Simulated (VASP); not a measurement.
# ZnS (P1) in VASP: single point with PBE

Aim: the single point of ZnS with PBE.

Everything below comes from runs of VASP 6.6.1. Logs are shortened: lines on timing, memory, paths and dates and some standing lists are left out, and cuts for length are marked.

## Step 1: The cell of the first run

The typed cell holds 16 atoms: a = 7.620 Å, b = 7.620 Å, c = 7.620 Å, α = 60.00°, β = 60.00°, γ = 60.00°.

## Step 2: Single point, PBE

Input file INCAR:

```
SYSTEM = ZnS
PREC     = Accurate       ! precision mode
ENCUT    = 520            ! plane-wave cutoff, eV
EDIFF    = 1E-6           ! SCF threshold, eV
ISMEAR   = -1             ! smearing method
SIGMA    = 0.02           ! smearing width, eV
LREAL    = Auto         
LASPH    = .TRUE.         ! aspherical terms in the spheres
NELM     = 100            ! most SCF steps
ALGO     = Normal         ! electronic algorithm
ISIF     = 2              ! what is computed and relaxed
LWAVE    = .FALSE.        ! write WAVECAR
LCHARG   = .FALSE.        ! write CHGCAR
GGA      = PE             ! functional
NBANDS   = 86             ! bands
```

Input file KPOINTS:

```
Automatic mesh
0
G
  2 2 2
  0 0 0
```

Input file POSCAR:

```
ZnS
1.0
    0.0000000000      5.3881911062      5.3881911062
    5.3881911062      0.0000000000      5.3881911062
    5.3881911062      5.3881911062      0.0000000000
Zn S
8 8
Direct
    0.1351594599      0.1291171724      0.1154309466
    0.1250626577      0.1170202555      0.6274104673
    0.1237798524      0.6353274100      0.1203900321
    0.1252829543      0.6250712778      0.6283096559
    0.6233701504      0.1210602013      0.1324807316
    0.6286064160      0.1336620186      0.6256610862
    0.6318548160      0.6264299899      0.1161349862
    0.6249310638      0.6108265158      0.6315225152
   -0.0070962591      0.0057501672      0.0041206779
   -0.0138124277      0.0055775676      0.4995951233
    0.0061008415      0.5072536304     -0.0095418850
    0.0019887008      0.5053054813      0.4914308806
    0.4992197654     -0.0068701164      0.0041597448
    0.5109917124     -0.0086297978      0.5046665841
    0.4935747355      0.5154225129     -0.0051828154
    0.5011978875      0.5012891983      0.5025569707
```

Potentials or basis: VASP PAW PBE potentials, release 64 (Zn, S).

Run with:

```bash
$ cat potpaw_PBE.64/Zn/POTCAR potpaw_PBE.64/S/POTCAR > POTCAR
$ mpirun -np 1 vasp_std > vasp.out
```

OUTCAR:

```text
SYSTEM = ZnS
   PREC = Accurate
   ENCUT = 520
   EDIFF = 1E-6
   ISMEAR = -1
   LREAL = Auto
   LASPH = .TRUE.
   NELM = 100
   ISIF = 2
   GGA = PE

 ion  position               nearest neighbor table
   1  0.135  0.129  0.115-  13 2.27   9 2.35  11 2.35  10 2.39
   2  0.125  0.117  0.627-   9 2.35  10 2.35  14 2.40  12 2.42
   3  0.124  0.635  0.120-  15 2.30   9 2.31  12 2.31  11 2.34
   4  0.125  0.625  0.628-  11 2.25  16 2.34  12 2.36  10 2.37
   5  0.623  0.121  0.132-   9 2.30  14 2.32  13 2.37  15 2.45
   6  0.629  0.134  0.626-  10 2.23  16 2.29  13 2.36  14 2.37
[... 8 lines left out ...]
  15  0.494  0.515  0.995-   8 2.27   3 2.30   7 2.31   5 2.45
  16  0.501  0.501  0.503-   8 2.26   6 2.29   4 2.34   7 2.40

  LATTYP: Found a face centered cubic cell.
 ALAT       =    10.7763822124

  Lattice vectors:

 A1 = (   0.0000000000,   5.3881911062,   5.3881911062)
 A2 = (   5.3881911062,   0.0000000000,   5.3881911062)
 A3 = (   5.3881911062,   5.3881911062,   0.0000000000)

Analysis of symmetry for initial positions (statically):
=====================================================================
 Subroutine PRICEL returns:
 Original cell was already a primitive cell.

 Routine SETGRP: Setting up the symmetry group for a
 face centered cubic supercell.

 Subroutine GETGRP returns: Found  1 space group operations
 (whereof  1 operations were pure point group operations)
 out of a pool of 48 trial point group operations.

The static configuration has the point symmetry C_1 .

Analysis of symmetry for dynamics (positions and initial velocities):
=====================================================================
 Subroutine PRICEL returns:
 Original cell was already a primitive cell.

 Routine SETGRP: Setting up the symmetry group for a
 face centered cubic supercell.

 Subroutine GETGRP returns: Found  1 space group operations
 (whereof  1 operations were pure point group operations)
 out of a pool of 48 trial point group operations.

The dynamic configuration has the point symmetry C_1 .

 Subroutine INISYM returns: Found  1 space group operations
 (whereof  1 operations are pure point group operations),
 and found     1 'primitive' translations

----------------------------------------------------------------------------------------

                                     Primitive cell

  volume of cell :     312.8664

[... 104 lines left out ...]
   NFREE  =      0    steps in history (QN), initial steepest desc. (CG)
   ISIF   =      2    stress and relaxation
   ISYM   =      2    0-nonsym 1-usesym 2-fastsym
   POTIM  = 0.5000    time-step for ionic-motion
   TEBEG  =    0.0;   TEEND  =   0.0 temperature during run
   PSTRESS=    0.0 pullay stress
   NELECT =     144.0000    total number of electrons
   NUPDOWN=      -1.0000    fix difference up-down
   EMIN   =  10.00;   EMAX   =-10.00  energy-range for DOS
   EFERMI =   0.00;   METHOD = LEGACY
   ISMEAR =    -1;   SIGMA  =   0.02  broadening in eV -4-tet -1-fermi 0-gaus
   EFERMI_NEDOS =   21; number of points for ismear=-14 and -15
   IALGO  =     38    algorithm
   IMIX   =      4    mixing-type and parameters
     AMIX     =   0.40;   BMIX     =  1.00
     AMIX_MAG =   1.60;   BMIX_MAG =  1.00
  volume/ion in A,a.u.               =      19.55       131.96
  Fermi-wavevector in a.u.,A,eV,Ry     =   1.263987  2.388589 21.737533  1.597664
  Thomas-Fermi vector in A             =   2.397316
   LORBIT       =      0    0 simple, 1 ext, 2 COOP (PROOUT), +10 PAW based schemes
   GGA     = PE    functional components
   LHFCALC =     F    Hartree Fock is set to
   AEXX    =    0.0000 exact exchange contribution
   IVDW    =     0    specifies the selected vdW correction
   LEPSILON=     F    determine dielectric tensor
   LRPA    =     F    only Hartree local field effects (RPA)
 non-spin polarized calculation
  energy-cutoff  :      520.00
  volume of cell :      312.87
 maximum number of plane-waves:      8424
 NGX is ok and might be reduce to    60

 number of electron     144.0000010 magnetization

 Free energy of the ion-electron system (eV)
  ---------------------------------------------------
  ext. energy  EPLUGINS =         0.00000000
  ---------------------------------------------------
  free energy    TOTEN  =       -54.07982167 eV

  energy without entropy =      -54.07982167  energy(sigma->0) =      -54.07982167

 E-fermi :   2.7390     XC(G=0):  -9.6611

 val. band max:        2.2488018848   @ k =   0.0000   0.0000   0.0000
 cond. band min:       4.3434086779   @ k =   0.0000   0.0000   0.0000
 fundamental gap:      2.0946067931
 Fermi energy:         2.7390266335

 k-point     1 :       0.0000    0.0000    0.0000
  band No.  band energies     occupation
      1     -11.0178      2.00000
      2     -10.1323      2.00000
      3     -10.0968      2.00000
      4     -10.0628      2.00000
      5     -10.0451      2.00000
      6      -9.7740      2.00000
[... 685 lines left out ...]
     83       8.1826      0.00000
     84       8.4028      0.00000
 [bands above 84 left out]

------------------------ aborting loop because EDIFF is reached ----------------------------------------

  FORCE on cell =-STRESS in cart. coord.  units (eV):
  Direction    XX          YY          ZZ          XY          YZ          ZX
  --------------------------------------------------------------------------------------
  -------------------------------------------------------------------------------------
  Total        6.1838266      5.9434196      5.8393576     -0.1763822      0.5731628     -1.0551561
  in kB       31.6671454     30.4360302     29.9031327     -0.9032468      2.9351453     -5.4034148
  external PRESSURE =      30.6687694 kB  Pullay stress =       0.0000000 kB

 VOLUME and BASIS-vectors are now :
 -----------------------------------------------------------------------------
  energy-cutoff  :      520.00
  volume of cell :      312.87
      direct lattice vectors                 reciprocal lattice vectors
     0.000000000  5.388191106  5.388191106    -0.092795521  0.092795521  0.092795521
     5.388191106  0.000000000  5.388191106     0.092795521 -0.092795521  0.092795521
     5.388191106  5.388191106  0.000000000     0.092795521  0.092795521 -0.092795521

 POSITION                                       TOTAL-FORCE (eV/Angst)
 -----------------------------------------------------------------------------------
      1.31767      1.35023      1.42397         0.359391     -0.156704     -0.395143
      4.01113      4.05447      1.30439        -0.024055     -0.068030      0.375535
      4.07195      1.31563      4.09021         0.033382      0.010033     -0.136197
      6.75346      4.06050      4.04305        -0.310383     -0.530366      0.207418
      1.36613      4.07267      4.01113         0.296256     -0.315156      0.015872
      4.09138      6.75823      4.10725         0.088064     -0.314770     -0.668863
[... 8 lines left out ...]
      8.13746      8.01974      5.43667        -0.346210      0.708527     -0.559458
      5.40891      5.40842      5.40159        -0.308735     -0.604895     -0.020087
 -----------------------------------------------------------------------------------
    total drift:                               -0.006160      0.002559     -0.003974

  FREE ENERGIE OF THE ION-ELECTRON SYSTEM (eV)
  ---------------------------------------------------
  free  energy   TOTEN  =       -54.0798216662 eV

  energy  without entropy=      -54.0798216661  energy(sigma->0) =      -54.07982167
```

OSZICAR:

```text
N       E                     dE             d eps       ncg     rms          rms(c)
DAV:   1     0.133799921085E+04    0.13380E+04   -0.63841E+04  1376   0.202E+03
DAV:   2     0.178597871182E+03   -0.11594E+04   -0.11154E+04  1376   0.502E+02
DAV:   3    -0.415781469900E+02   -0.22018E+03   -0.21168E+03  1506   0.184E+02
DAV:   4    -0.573069321291E+02   -0.15729E+02   -0.15609E+02  1592   0.499E+01
DAV:   5    -0.576678893998E+02   -0.36096E+00   -0.35998E+00  1560   0.769E+00    0.201E+01
DAV:   6    -0.539551397009E+02    0.37127E+01   -0.73483E+00  1992   0.447E+01    0.154E+01
DAV:   7    -0.542157816002E+02   -0.26064E+00   -0.10978E+01  1600   0.944E+00    0.690E+00
DAV:   8    -0.540712665847E+02    0.14452E+00   -0.10002E+00  1744   0.934E+00    0.277E+00
DAV:   9    -0.540773483831E+02   -0.60818E-02   -0.18114E-01  1736   0.603E+00    0.646E-01
DAV:  10    -0.540783125917E+02   -0.96421E-03   -0.20926E-02  1632   0.222E+00    0.394E-01
DAV:  11    -0.540790201144E+02   -0.70752E-03   -0.43457E-03  1520   0.368E-01    0.314E-01
DAV:  12    -0.540798218452E+02   -0.80173E-03   -0.11283E-03  1696   0.446E-01    0.684E-02
DAV:  13    -0.540798102872E+02    0.11558E-04   -0.60785E-04  1576   0.448E-01    0.493E-02
DAV:  14    -0.540798177860E+02   -0.74988E-05   -0.16219E-04  1624   0.962E-02    0.343E-02
DAV:  15    -0.540798196725E+02   -0.18865E-05   -0.21889E-05  1560   0.530E-02    0.228E-02
DAV:  16    -0.540798213779E+02   -0.17054E-05   -0.10708E-05  1648   0.500E-02    0.549E-03
DAV:  17    -0.540798215043E+02   -0.12635E-06   -0.11860E-05  1624   0.391E-02    0.371E-03
DAV:  18    -0.540798216662E+02   -0.16187E-06   -0.17485E-06   832   0.113E-02
   1 F= -.54079822E+02 E0= -.54079822E+02  d E =-.383746E-11
```

stdout:

```text
POSCAR found type information on POSCAR ZnS
 POSCAR found :  2 types and      16 ions
 scaLAPACK will be used
 LDA part: xc-table for (Slater+PW92), standard interpolation
 POSCAR, INCAR and KPOINTS ok, starting setup
 FFT: planning ... GRIDC
 FFT: planning ... GRID_SOFT
 FFT: planning ... GRID
 WAVECAR not read
 entering main loop
```

It took 9.7 min on 1 thread of Intel Xeon 8481C, shared host; peak memory 0.54 GiB.

What came out:

- Free energy: -54.0798 eV
- Pressure: 3.1 GPa
- Largest force: 1.172 eV/Å
- Band gap on the k mesh: 2.09 eV

Forces on the atoms (eV/Å):
```
Zn   0.359 -0.157 -0.395
Zn  -0.024 -0.068  0.376
Zn   0.033  0.010 -0.136
Zn  -0.310 -0.530  0.207
Zn   0.296 -0.315  0.016
Zn   0.088 -0.315 -0.669
Zn   0.041  0.308 -0.260
Zn   0.099  0.022  0.724
S   -0.136 -0.134  0.383
S   -0.566  0.684  0.765
S    0.216  0.341 -0.458
S   -0.045  0.464 -0.336
S    0.246  0.030  0.631
S    0.356 -0.442 -0.270
S   -0.346  0.709 -0.559
S   -0.309 -0.605 -0.020
```

Stress tensor (GPa, compression positive):
```
 3.17 -0.09 -0.54
-0.09  3.04  0.29
-0.54  0.29  2.99
```

Caveat: the k points lie up to 0.50 Å⁻¹ apart; the atoms stand as in a frame of molecular dynamics; forces of over 1 eV/Å act on the atoms, so gaps and moduli don't describe the material at rest. PBE gaps usually lie below the measured ones, often by a third to a half.
